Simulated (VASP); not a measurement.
Input of a VASP 6.6.1 run:

Contents of INCAR:

```
SYSTEM = Ba
  PREC = Accurate
  ENCUT = 500
  EDIFF = 1E-7
  ISMEAR = 0
  SIGMA = 0.1
  LREAL = .FALSE.
  LASPH = .TRUE.
  NELM = 120
  ALGO = Normal
  ISIF = 3
  LWAVE = .FALSE.
  LCHARG = .FALSE.
  GGA = PE
  IBRION = 2
  NSW = 100
  EDIFFG = -0.002
  GGA_COMPAT = .FALSE.
  NELMIN = 4
```

File KPOINTS:

```
regular mesh
0
G
  12 12 12
  0 0 0
```

The input POSCAR:

```
Ba
1.0
   -2.5125000000      2.5125000000      2.5125000000
    2.5125000000     -2.5125000000      2.5125000000
    2.5125000000      2.5125000000     -2.5125000000
Ba
1
Direct
    0.0000000000      0.0000000000      0.0000000000
```

Potentials or basis: VASP PAW PBE potentials, release 64 (Ba_sv).

Launch:

```sh
$ cat potpaw_PBE.64/Ba_sv/POTCAR > POTCAR
$ mpirun -np 1 vasp_std > vasp.out
```

(1) Predict the band gap on the k mesh.

(2) What does it give for the relaxed volume?

(3) Estimate the relaxed cell.

## Answers

(1) zero (bands 5 and 6 overlap by 1.04 eV).

(2) 63.60 Å³/atom.

(3) a = 4.355 Å, b = 4.355 Å, c = 4.355 Å, α = 109.47°, β = 109.47°, γ = 109.47°.

Caveat: spin-orbit coupling is left out, which moves the levels of the heavy elements.

The PBE cell relaxation behind this took 29 s of wall time on one MPI rank of Intel Xeon (Emerald Rapids). The host was shared, so the time is rough.
